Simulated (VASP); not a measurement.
Here is a VASP 6.6.1 calculation.

The input INCAR:

```
PREC = Accurate ; ENCUT = 400
EDIFF = 1E-6 ; ISMEAR = 0
SIGMA = 0.03 ; LREAL = F
LASPH = T ; NELM = 120
ALGO = Normal ; ISIF = 2
LWAVE = F ; LCHARG = T
LDIPOL = T ; IDIPOL = 3
DIPOL = 0.5 0.5 0.285 ; GGA = PS
IVDW = 13 ; LELF = T
LVHAR = T ; LVACPOTAV = T
NBANDS = 20 ; GGA_COMPAT = F
NELMDL = -8
```

KPOINTS

```
regular mesh
0
Gamma
  12 12 1
```

The input POSCAR:

```
MoS2
1.0
    3.1251708218      0.0000000000      0.0000000000
   -1.5625854109      2.7064773228      0.0000000000
    0.0000000000      0.0000000000     30.0399999981
S Mo
2 1
Direct
    0.6666666667      0.3333333333      0.2329752633
    0.6666666667      0.3333333333      0.3369315276
    0.3333333333      0.6666666667      0.2849533955
```

Potentials or basis: VASP PAW PBE potentials, release 64 (S, Mo_sv).

Command:

```sh
$ cat potpaw_PBE.64/S/POTCAR potpaw_PBE.64/Mo_sv/POTCAR > POTCAR
$ mpirun -np 1 vasp_std > vasp.out
```

(1) Estimate the dispersion energy per atom.

(2) Estimate the band gap on the k mesh.

Results:

(1) -0.171 eV.

(2) 1.87 eV.

Timing: the PBEsol+D4 single point behind this (3 atoms in its input) took 2.6 min on one MPI rank of Intel Xeon 8481C. The host was shared with other jobs.
